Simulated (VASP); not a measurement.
# CdF2 (Fm-3m) in VASP: relaxation of cell and atoms with PBE

Aim: the relaxation of cell and atoms of CdF2 with PBE.

Everything below comes from runs of VASP 6.6.1. Logs are shortened: lines on timing, memory, paths and dates and some standing lists are left out, and cuts for length are marked.

## Step 1: The cell of the first run

It takes space group Fm-3m (No. 225, cubic). Conventional cell: a = 5.400 Å, b = 5.400 Å, c = 5.400 Å, α = 90.00°, β = 90.00°, γ = 90.00°. Cd (site symmetry m-3m) has 8 F at 2.34 Å within 3.1 Å. F (site symmetry -43m) has 4 Cd at 2.34 Å and 6 F at 2.70 Å within 3.1 Å.

## Step 2: Relaxation of cell and atoms, PBE

File INCAR:

```
PREC     = Accurate       # precision mode
ENCUT    = 600            # plane-wave cutoff, eV
EDIFF    = 1E-7           # SCF threshold, eV
ISMEAR   = 0              # smearing method
SIGMA    = 0.02           # smearing width, eV
LREAL    = False          # projectors in reciprocal space
LASPH    = True           # aspherical terms in the spheres
NELM     = 120            # most SCF steps
ALGO     = Normal         # electronic algorithm
ISIF     = 3              # what is computed and relaxed
LWAVE    = False          # write WAVECAR
LCHARG   = False          # write CHGCAR
GGA      = PE             # functional
IBRION   = 2              # ionic algorithm
NSW      = 100            # ionic steps
EDIFFG   = -0.002         # ionic threshold
GGA_COMPAT= False        
NELMIN   = 4
```

File KPOINTS:

```
regular mesh
0
Gamma
  8 8 8
```

File POSCAR:

```
CdF2
1.0
    0.0000000000      2.7000000000      2.7000000000
    2.7000000000      0.0000000000      2.7000000000
    2.7000000000      2.7000000000      0.0000000000
Cd F
1 2
Direct
    0.0000000000      0.0000000000      0.0000000000
    0.2500000000      0.2500000000      0.2500000000
    0.7500000000      0.7500000000      0.7500000000
```

Potentials or basis: VASP PAW PBE potentials, release 64 (Cd, F).

Started as:

```console
cat potpaw_PBE.64/Cd/POTCAR potpaw_PBE.64/F/POTCAR > POTCAR
mpirun -np 1 vasp_std > vasp.out
```

OUTCAR:

```text
PREC = Accurate
   ENCUT = 600
   EDIFF = 1E-7
   ISMEAR = 0
   LREAL = False
   LASPH = True
   NELM = 120
   ISIF = 3
   GGA = PE
   IBRION = 2
   NSW = 100
   EDIFFG = -0.002
   NELMIN = 4

 ion  position               nearest neighbor table
   1  0.000  0.000  0.000-   2 2.34   3 2.34   3 2.34   3 2.34   3 2.34   2 2.34   2 2.34   2 2.34

   2  0.250  0.250  0.250-   1 2.34   1 2.34   1 2.34   1 2.34
   3  0.750  0.750  0.750-   1 2.34   1 2.34   1 2.34   1 2.34

  LATTYP: Found a face centered cubic cell.
 ALAT       =     5.4000000000

  Lattice vectors:

 A1 = (   0.0000000000,   2.7000000000,   2.7000000000)
 A2 = (   2.7000000000,   0.0000000000,   2.7000000000)
 A3 = (   2.7000000000,   2.7000000000,   0.0000000000)

Analysis of symmetry for initial positions (statically):
=====================================================================
 Subroutine PRICEL returns:
 Original cell was already a primitive cell.

 Routine SETGRP: Setting up the symmetry group for a
 face centered cubic supercell.

 Subroutine GETGRP returns: Found 48 space group operations
 (whereof 48 operations were pure point group operations)
 out of a pool of 48 trial point group operations.

The static configuration has the point symmetry O_h .

Analysis of symmetry for dynamics (positions and initial velocities):
=====================================================================
 Subroutine PRICEL returns:
 Original cell was already a primitive cell.

 Routine SETGRP: Setting up the symmetry group for a
 face centered cubic supercell.

 Subroutine GETGRP returns: Found 48 space group operations
 (whereof 48 operations were pure point group operations)
 out of a pool of 48 trial point group operations.

The dynamic configuration has the point symmetry O_h .

 Subroutine INISYM returns: Found 48 space group operations
 (whereof 48 operations are pure point group operations),
 and found     1 'primitive' translations

----------------------------------------------------------------------------------------

                                     Primitive cell

  volume of cell :      39.3660

  direct lattice vectors                    reciprocal lattice vectors
     0.000000000  2.700000000  2.700000000    -0.185185185  0.185185185  0.185185185
     2.700000000  0.000000000  2.700000000     0.185185185 -0.185185185  0.185185185
     2.700000000  2.700000000  0.000000000     0.185185185  0.185185185 -0.185185185

  length of vectors
     3.818376618  3.818376618  3.818376618     0.320750150  0.320750150  0.320750150

  position of ions in fractional coordinates (direct lattice)
     0.000000000  0.000000000  0.000000000
     0.250000000  0.250000000  0.250000000
     0.750000000  0.750000000  0.750000000

  ion indices of the primitive-cell ions
   primitive index   ion index
                 1           1
                 2           2
                 3           3

----------------------------------------------------------------------------------------

 KPOINTS: regular mesh

Automatic generation of k-mesh.
 Grid dimensions read from file:
 generate k-points for:    8    8    8

 Generating k-lattice:

  Cartesian coordinates                     Fractional coordinates (reciprocal lattice)
    -0.023148148  0.023148148  0.023148148     0.125000000  0.000000000  0.000000000
     0.023148148 -0.023148148  0.023148148     0.000000000  0.125000000  0.000000000
     0.023148148  0.023148148 -0.023148148     0.000000000  0.000000000  0.125000000

  Length of vectors
     0.040093769  0.040093769  0.040093769

  Shift w.r.t. Gamma in fractional coordinates (k-lattice)
     0.000000000  0.000000000  0.000000000

 Subroutine IBZKPT returns following result:
 ===========================================

 Found     29 irreducible k-points:

 Following reciprocal coordinates:
            Coordinates               Weight
  0.000000  0.000000  0.000000      1.000000
  0.125000  0.000000  0.000000      8.000000
  0.250000  0.000000  0.000000      8.000000
  0.375000  0.000000  0.000000      8.000000
  0.500000  0.000000  0.000000      4.000000
  0.125000  0.125000  0.000000      6.000000
[... 16 lines left out ...]
  0.500000  0.250000  0.125000     48.000000
 -0.375000  0.250000  0.125000     24.000000
 [... further k-points ...]
   k-points           NKPTS =     29   k-points in BZ     NKDIM =     29   number of bands    NBANDS=     17
   number of dos      NEDOS =    301   number of ions     NIONS =      3
   total plane-waves  NPLWV =  32768
   dimension x,y,z NGX =    32 NGY =   32 NGZ =   32
   dimension x,y,z NGXF=    64 NGYF=   64 NGZF=   64
   ions per type =               1   2
   NGX,Y,Z   is equivalent  to a cutoff of  13.93, 13.93, 13.93 a.u.
   NGXF,Y,Z  is equivalent  to a cutoff of  27.86, 27.86, 27.86 a.u.
 SYSTEM =  unknown system
   PREC   = accura    normal or accurate (medium, high low for compatibility)
   ISTART =      0    job   : 0-new  1-cont  2-samecut
   ICHARG =      2    charge: 1-file 2-atom 10-const
   ISPIN  =      1    spin polarized calculation?
   LNONCOLLINEAR =      F non collinear calculations
   LSORBIT =      F    spin-orbit coupling
   LASPH  =      T    aspherical Exc in radial PAW
   ENCUT  =  600.0 eV  44.10 Ry    6.64 a.u.   7.63  7.63  7.63*2*pi/ulx,y,z
   NELM   =    120;   NELMIN=  4; NELMDL= -5     # of ELM steps
   EDIFF  = 0.1E-06   stopping-criterion for ELM
   LREAL  =      F    real-space projection
   EDIFFG = -.2E-02   stopping-criterion for IOM
   NSW    =    100    number of steps for IOM
   IBRION =      2    ionic relax: 0-MD 1-quasi-New 2-CG
   NFREE  =      1    steps in history (QN), initial steepest desc. (CG)
   ISIF   =      3    stress and relaxation
   ISYM   =      2    0-nonsym 1-usesym 2-fastsym
   POTIM  = 0.5000    time-step for ionic-motion
   TEBEG  =    0.0;   TEEND  =   0.0 temperature during run
   PSTRESS=    0.0 pullay stress
   NELECT =      26.0000    total number of electrons
   NUPDOWN=      -1.0000    fix difference up-down
   EMIN   =  10.00;   EMAX   =-10.00  energy-range for DOS
   EFERMI =   0.00;   METHOD = LEGACY
   ISMEAR =     0;   SIGMA  =   0.02  broadening in eV -4-tet -1-fermi 0-gaus
   EFERMI_NEDOS =   21; number of points for ismear=-14 and -15
   IALGO  =     38    algorithm
   IMIX   =      4    mixing-type and parameters
     AMIX     =   0.40;   BMIX     =  1.00
     AMIX_MAG =   1.60;   BMIX_MAG =  1.00
  volume/ion in A,a.u.               =      13.12        88.55
  Fermi-wavevector in a.u.,A,eV,Ry     =   1.425691  2.694166 27.655145  2.032596
  Thomas-Fermi vector in A             =   2.546048
   LORBIT       =      0    0 simple, 1 ext, 2 COOP (PROOUT), +10 PAW based schemes
   GGA     = PE    functional components
   LHFCALC =     F    Hartree Fock is set to
   AEXX    =    0.0000 exact exchange contribution
   IVDW    =     0    specifies the selected vdW correction
   LEPSILON=     F    determine dielectric tensor
   LRPA    =     F    only Hartree local field effects (RPA)
 conjugate gradient relaxation of ions
 non-spin polarized calculation
 Gauss-broadening in eV      SIGMA  =   0.02
  energy-cutoff  :      600.00
  volume of cell :       39.37
 maximum number of plane-waves:      1363
 NGX is ok and might be reduce to    32
   NGX = 15   NGY = 15   NGZ = 15

--------------------------------------- Ionic step        1  -------------------------------------------

 number of electron      25.9999990 magnetization

 Free energy of the ion-electron system (eV)
  ---------------------------------------------------
  ext. energy  EPLUGINS =         0.00000000
  ---------------------------------------------------
  free energy    TOTEN  =       -10.87291786 eV

  energy without entropy =      -10.87291786  energy(sigma->0) =      -10.87291786

------------------------ aborting loop because EDIFF is reached ----------------------------------------

  FORCE on cell =-STRESS in cart. coord.  units (eV):
  Direction    XX          YY          ZZ          XY          YZ          ZX
  --------------------------------------------------------------------------------------
  -------------------------------------------------------------------------------------
  Total        1.2770313      1.2770313      1.2770313      0.0000000      0.0000000     -0.0000000
  in kB       51.9745610     51.9745610     51.9745610      0.0000000      0.0000000     -0.0000000
  external PRESSURE =      51.9745610 kB  Pullay stress =       0.0000000 kB

 VOLUME and BASIS-vectors are now :
 -----------------------------------------------------------------------------
  energy-cutoff  :      600.00
  volume of cell :       39.37
      direct lattice vectors                 reciprocal lattice vectors
     0.000000000  2.700000000  2.700000000    -0.185185185  0.185185185  0.185185185
     2.700000000  0.000000000  2.700000000     0.185185185 -0.185185185  0.185185185
     2.700000000  2.700000000  0.000000000     0.185185185  0.185185185 -0.185185185
[... 38 lines left out ...]
 POSITION                                       TOTAL-FORCE (eV/Angst)
 -----------------------------------------------------------------------------------
      2.75545      0.00000      2.75545        -0.000000      0.000000     -0.000000
      1.37772      1.37772      1.37772        -0.000000     -0.000000     -0.000000
      4.13317      4.13317      4.13317         0.000000      0.000000      0.000000
 -----------------------------------------------------------------------------------
    total drift:                                0.000000     -0.000000      0.000000

  FREE ENERGIE OF THE ION-ELECTRON SYSTEM (eV)
  ---------------------------------------------------
  free  energy   TOTEN  =       -10.9021241281 eV

  energy  without entropy=      -10.9021241281  energy(sigma->0) =      -10.90212413

--------------------------------------- Ionic step        3  -------------------------------------------

 number of electron      25.9999994 magnetization

 Free energy of the ion-electron system (eV)
  ---------------------------------------------------
  ext. energy  EPLUGINS =         0.00000000
  ---------------------------------------------------
  free energy    TOTEN  =       -10.90371678 eV

  energy without entropy =      -10.90371678  energy(sigma->0) =      -10.90371678

 E-fermi :  -1.6124     XC(G=0): -10.1109

 val. band max:       -1.7166405078   @ k =  -0.2500   0.5000   0.2500
 cond. band min:       1.1545345792   @ k =   0.0000   0.0000   0.0000
 fundamental gap:      2.8711750870
 Fermi energy:        -1.6124228883

 k-point     1 :       0.0000    0.0000    0.0000
  band No.  band energies     occupation
      1     -22.2286      2.00000
      2     -21.2708      2.00000
      3      -7.1874      2.00000
      4      -7.1874      2.00000
      5      -7.1874      2.00000
      6      -6.2091      2.00000
[... 9 lines left out ...]
     16      10.7127      0.00000
     17      10.7127      0.00000
[... 441 lines left out ...]
 k-point    24 :      -0.3750    0.2500    0.1250
  band No.  band energies     occupation
      1     -21.7341      2.00000
      2     -21.7041      2.00000
      3      -6.7861      2.00000
      4      -6.7136      2.00000
      5      -6.2331      2.00000
      6      -6.2243      2.00000
[... 9 lines left out ...]
     16      10.7882      0.00000
     17      11.8015      0.00000

 [... further k-points ...]

------------------------ aborting loop because EDIFF is reached ----------------------------------------

  FORCE on cell =-STRESS in cart. coord.  units (eV):
  Direction    XX          YY          ZZ          XY          YZ          ZX
  --------------------------------------------------------------------------------------
  -------------------------------------------------------------------------------------
  Total        0.0026551      0.0026551      0.0026551     -0.0000000     -0.0000000      0.0000000
  in kB        0.1028642      0.1028642      0.1028642     -0.0000000     -0.0000000      0.0000000
  external PRESSURE =       0.1028642 kB  Pullay stress =       0.0000000 kB

 VOLUME and BASIS-vectors are now :
 -----------------------------------------------------------------------------
  energy-cutoff  :      600.00
  volume of cell :       41.36
      direct lattice vectors                 reciprocal lattice vectors
     0.000000000  2.744737575  2.744737575    -0.182166778  0.182166778  0.182166778
     2.744737575  0.000000000  2.744737575     0.182166778 -0.182166778  0.182166778
     2.744737575  2.744737575  0.000000000     0.182166778  0.182166778 -0.182166778

 POSITION                                       TOTAL-FORCE (eV/Angst)
 -----------------------------------------------------------------------------------
      0.00000      0.00000      0.00000         0.000000      0.000000     -0.000000
      1.37237      1.37237      1.37237         0.000000     -0.000000      0.000000
      4.11711      4.11711      4.11711        -0.000000      0.000000      0.000000
 -----------------------------------------------------------------------------------
    total drift:                                0.000000     -0.000000      0.000000

  FREE ENERGIE OF THE ION-ELECTRON SYSTEM (eV)
  ---------------------------------------------------
  free  energy   TOTEN  =       -10.9037167840 eV

  energy  without entropy=      -10.9037167840  energy(sigma->0) =      -10.90371678

 reached required accuracy - stopping structural energy minimisation
```

Wall time 50 s (1 thread of Intel Xeon 8481C, shared host); peak memory 0.2 GiB.

Results:

```yaml
Free_energy: -10.9037 eV
Relaxed_volume: 13.79 Å³/atom
Relaxed_cell: a = 3.882 Å, b = 3.882 Å, c = 3.882 Å, α = 60.00°, β = 60.00°, γ = 60.00°
Space_group_after_relaxing_to_0.1_Å: Fm-3m (No. 225)
Energy_gained_by_relaxing: 10.3 meV/atom
Ionic_steps: 3
Pressure_after_relaxing: 0.0 GPa
Band_gap_on_the_k_mesh: 2.87 eV (least direct gap 3.43 eV)
```

The path:
```tsv
step	energy change (eV)	largest force (eV/Å)	pressure (GPa)	volume (Å³)
1	0.0000	0.0000	5.20	39.37
2	-0.0292	0.0000	-1.05	41.84
3	-0.0308	0.0000	0.01	41.36
```

Final structure:
```cif
data_structure
_symmetry_space_group_name_H-M 'P 1'
_symmetry_Int_Tables_number 1
_cell_length_a 3.8816
_cell_length_b 3.8816
_cell_length_c 3.8816
_cell_angle_alpha 60.000
_cell_angle_beta 60.000
_cell_angle_gamma 60.000
_cell_volume 41.36
loop_
_atom_site_label
_atom_site_type_symbol
_atom_site_fract_x
_atom_site_fract_y
_atom_site_fract_z
_atom_site_occupancy
Cd1 Cd 0.00000 0.00000 0.00000 1
F1 F 0.25000 0.25000 0.25000 1
F2 F 0.75000 0.75000 0.75000 1
```

Levels at points of the mesh, in eV from the valence-band top:
```csv
k point,band 10,band 11,band 12,band 13,band 14,band 15,band 16,band 17
"(0.00, 0.00, 0.00)",-0.84,-0.56,-0.56,-0.56,2.87,12.43,12.43,12.43
"(0.50, 0.00, 0.00)",-1.64,-1.64,-0.43,-0.43,6.75,8.97,14.01,14.01
"(0.50, 0.50, 0.00)",-2.67,-0.40,-0.08,-0.08,7.55,9.35,11.80,13.78
```
